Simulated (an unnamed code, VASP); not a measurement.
One calculation of PbF2, two programs

File POSCAR:

```
PbF2
1.0
    0.0000000000      3.0212209756      2.9458082836
    2.9458082836      0.0000000000      2.9458082836
    2.9458082836      3.0212209756      0.0000000000
Pb F
1 2
Direct
    0.0000000000      0.0000000000      0.0000000000
    0.2500000000      0.2500000000      0.2500000000
    0.7500000000      0.7500000000      0.7500000000
```

Contents of INCAR.step1:

```
SYSTEM = PbF2
ALGO = Normal
EDIFF = 1E-5
ENCUT = 520
GGA = PE
GGA_COMPAT = .FALSE.
ISIF = 2
ISMEAR = 0
KPAR = 4
LASPH = .TRUE.
LCHARG = .FALSE.
LREAL = .FALSE.
LWAVE = .TRUE.
NBANDS = 21
NELM = 120
PREC = Accurate
SIGMA = 0.01
```

Contents of INCAR.step2:

```
SYSTEM = PbF2
ALGO = Normal
EDIFF = 1E-6
ENCUT = 520
GGA = PE
GGA_COMPAT = .FALSE.
HFSCREEN = 0.2079
ISIF = 2
ISMEAR = 0
ISTART = 1
KPAR = 4
LASPH = .TRUE.
LCHARG = .FALSE.
LHFCALC = .TRUE.
LREAL = .FALSE.
LWAVE = .FALSE.
NBANDS = 21
NELM = 120
PREC = Accurate
PRECFOCK = Normal
SIGMA = 0.01
```

KPOINTS

```
k-points
0
G
  6 6 6
  0 0 0
```

Input for the unnamed code:

```yaml
crystal:
  lattice:
    - [0.0, 3.0212209756, 2.9458082836]
    - [2.9458082836, 0.0, 2.9458082836]
    - [2.9458082836, 3.0212209756, 0.0]
  atoms:
    - { symbol: Pb, position: [0.0, 0.0, 0.0] }
    - { symbol: F, position: [0.25, 0.25, 0.25] }
    - { symbol: F, position: [0.75, 0.75, 0.75] }
kpoints:
  mp_grid: { grid: [6, 6, 6] }
  band_path:
    path:
      - [0.0, 0.0, 0.0]
      - [0.5, 0.0, 0.5]
      - [0.625, 0.25, 0.625]
      - [0.375, 0.375, 0.75]
      - [0.5, 0.5, 0.5]
      - [0.5, 0.25, 0.75]
      - [0.286458, -0.213542, -0.5]
      - [0.0, 0.5, 0.5]
    npoints: 1
hamiltonian:
  xc: hse06
scf:
  occupations: { method: fixed }
  n_extra_bands: 4
output:
  forces: true
  stress: true
  eigenvalues: true
  write_density: true
  write_potential: true
  elf: true
  volumetric_format: npy
```

Change from the starting cell: uniaxial_y strain +2.6%.

Alike in both runs: task single point; functional HSE06; k mesh 6 × 6 × 6; no spin polarisation.

|  | VASP | unnamed code |
| --- | --- | --- |
| version | VASP 6.6.1 | unnamed code |
| potentials or method | VASP PAW PBE potentials, release 64 (Pb_d, F) | plane waves, PAW |
| plane-wave cutoff (eV) | 520 | 420 |
| occupations | gaussian, width 0.01 eV | fixed |
| valence electrons in the cell | 28 | 28 |

```csv
,VASP,unnamed code,unnamed code less VASP
gap on the k mesh at the Fermi level (eV),5.67,5.68,+0.007
pressure (GPa),0.3,0.4,+0.10
"traceless stress, the component that is largest in VASP (GPa)",-0.96,-0.97,-0.002
```

The unnamed code's warnings: stress exchange threshold loose, stress scf threshold loose.

Spin-orbit coupling is off throughout.

How long it took:

|  | unnamed code | VASP |
| --- | --- | --- |
| wall time | 86 s | not given |
| run on | 4 threads | 4 cores (one MPI rank each) |
| processor | Arm Neoverse N1 | Intel Xeon Platinum 8375C (Ice Lake) |
| launch command | `dft run input.yaml --threads 4 --pin off --max-ram 5529MiB --backend cpu --events-out ev --progress --plain --runs-dir out` | `mpirun -np 4 vasp_std > vasp.out` |

Each run was timed once on a shared host, so it is rough. A run may also have computed things that aren't shown. The unnamed code was a development build. These times show the scale of the cost.
